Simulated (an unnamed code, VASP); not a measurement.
TaN: VASP beside the unnamed code

File POSCAR:

```
TaN
1.0
    2.9379988584      0.0000000000      0.0000000000
   -1.4689994292      2.5443816477      0.0000000000
    0.0000000000      0.0000000000      2.8830000000
Ta N
1 1
Direct
    0.3333333333      0.6666666667      0.5000000000
    0.0000000000      0.0000000000     -0.0693721818
```

The input INCAR.step1:

```
ALGO = Normal
EDIFF = 1E-4
ENCUT = 520
GGA = PE
ISMEAR = 0
LASPH = T
LCHARG = F
LREAL = F
LWAVE = T
NBANDS = 15
NELM = 80
PREC = Accurate
SIGMA = 0.15
```

The input INCAR.step2:

```
ALGO = Normal
EDIFF = 1E-6
ENCUT = 520
ISIF = 2
ISMEAR = 0
ISTART = 1
LASPH = T
LCHARG = F
LMIXTAU = T
LREAL = F
LWAVE = F
METAGGA = R2SCAN
NBANDS = 15
NELM = 80
PREC = Accurate
SIGMA = 0.15
```

File KPOINTS:

```
k-points
0
Gamma
  18 18 16
```

Input for the unnamed code:

```yaml
crystal:
  lattice:
    - [2.9379988584, 0.0, 0.0]
    - [-1.4689994292, 2.5443816477, 0.0]
    - [0.0, 0.0, 2.883]
  atoms:
    - { symbol: Ta, position: [0.3333333333, 0.6666666667, 0.5] }
    - { symbol: "N", position: [0.0, 0.0, -0.0693721818] }
basis:
  ecutwfc: 500
kpoints:
  mp_grid: { grid: [18, 18, 16] }
hamiltonian:
  xc: r2scan
scf:
  occupations: { method: gaussian, width: 0.15 }
output:
  forces: true
  stress: true
  eigenvalues: true
```

Alike in both runs: task single point; functional r2SCAN; k mesh 18 × 18 × 16; occupations gaussian, width 0.15 eV; no spin polarisation.

|  | VASP | unnamed code |
| --- | --- | --- |
| version | VASP 6.6.1 | unnamed code |
| potentials or method | VASP PAW PBE potentials, release 64 (Ta_pv, N) | scalar-relativistic, plane waves, PAW |
| plane-wave cutoff (eV) | 520 | 500 |
| valence electrons in the cell | 16 | 18 |

|  | VASP | unnamed code | unnamed code less VASP |
| --- | --- | --- | --- |
| gap on the k mesh at the Fermi level (eV) | none | none | - |
| pressure (GPa) | 10.0 | 8.3 | -1.72 |
| traceless stress, the component that is largest in VASP (GPa) | 1.86 | 1.69 | -0.161 |
| rms of the force components (eV/Å) | 1.811 | 1.805 | -0.0062 |

VASP's potentials were made for PBE, not for r2SCAN. Atom by atom the forces differ by 0.006 eV/Å (rms over components). A gap of «none» marks a metal or a gap that the smearing closes. VASP's potentials hold 16 valence electrons a cell and the unnamed code's 18, so a difference there can come from the potentials and not from the codes.

Neither program's run includes spin-orbit coupling.

Run times:

- unnamed code: 10 s of wall time on 1 thread of an AMD EPYC 9R45 (Zen 5), started by `dft run input.yaml --threads 1 --pin off --max-ram 2560MiB --backend cpu --events-out ev --progress --plain --runs-dir out`.

Each run was timed once on a shared host, so it is rough. A time includes anything else that the run computed. The unnamed code was a development build.
